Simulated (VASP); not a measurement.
**SmHf2H: single point with PBE**

SmHf2H:

```
Sm Hf H
1.0
     2.86409   -1.64457    0.00000
     2.86409    1.64457    0.00000
    -1.91430    0.00000    8.13471
Sm Hf H
1 2 1
Direct
  0.50000 0.50000 0.50000
  0.29306 0.29306 0.84239
  0.70694 0.70694 0.15761
  0.00000 0.00000 0.00000
```

The cell was built from a structure type or drawn by symmetry, and may not be a known phase.

```yaml
Program: VASP 6.6.1
Task: single point
Functional: PBE
Potentials_or_basis: VASP PAW PBE potentials, release 64 (Sm_3, Hf_pv, H), 4f in core
Cutoff: 500 eV
k_mesh: 6 × 6 × 2
Occupations: gaussian, width 0.1 eV
Spin: no spin polarisation
Dipole_correction: no
Mended: yes
Further_INCAR_settings: ALGO = Normal; EDIFF = 1e-06; NBANDS = 24
```

The pressure is 0.5 GPa. The largest force is 0.059 eV/Å. The band gap on the k mesh is zero (bands 16 and 17 overlap by 0.87 eV).

Forces in eV/Å, atoms in the order of the input:
```
Sm   0.000  0.000  0.000
Hf   0.039  0.000  0.045
Hf  -0.039  0.000 -0.045
H    0.000  0.000  0.000
```

Stress tensor (GPa, compression positive):
```
 1.39  0.00 -0.31
 0.00  0.34  0.00
-0.31  0.00 -0.11
```

Levels at points of the mesh, in eV from the Fermi level:
```csv
k point,band 12,band 13,band 14,band 15,band 16,band 17,band 18,band 19,band 20,band 21
"(0.00, 0.00, 0.00)",-4.30,-3.52,-1.06,0.20,0.73,0.82,0.94,1.07,1.23,1.99
"(0.50, 0.00, 0.00)",-3.67,-2.12,-1.82,-1.39,0.17,0.28,0.73,1.14,1.41,3.70
"(0.50, 0.50, 0.00)",-3.19,-2.39,-1.95,-1.36,-0.18,0.07,0.54,1.12,2.33,2.37
"(0.00, 0.00, 0.50)",-5.06,-2.89,-0.80,0.43,0.60,0.62,0.72,1.22,1.31,1.94
"(0.50, 0.00, 0.50)",-3.22,-2.42,-1.99,-1.47,-0.05,0.24,0.57,1.12,2.28,2.63
"(0.50, 0.50, 0.50)",-3.63,-2.10,-1.70,-1.32,-0.10,0.21,0.81,0.92,1.28,3.72
```

It took 70 s on 1 thread of Intel(R) Xeon(R) Platinum 8375C CPU @ 2.90GHz (Ice Lake) (shared host), peak memory 0.21 GiB.

Caveat: the k points lie up to 0.39 Å⁻¹ apart, too coarse for converged energies and pressures of a metal; spin-orbit coupling is left out, which moves the levels of the heavy elements; the 4f electrons are frozen in the core, so they carry no moment and show no levels. Spin polarisation is off, so any magnetic state and its effect on volume and gap are missing.
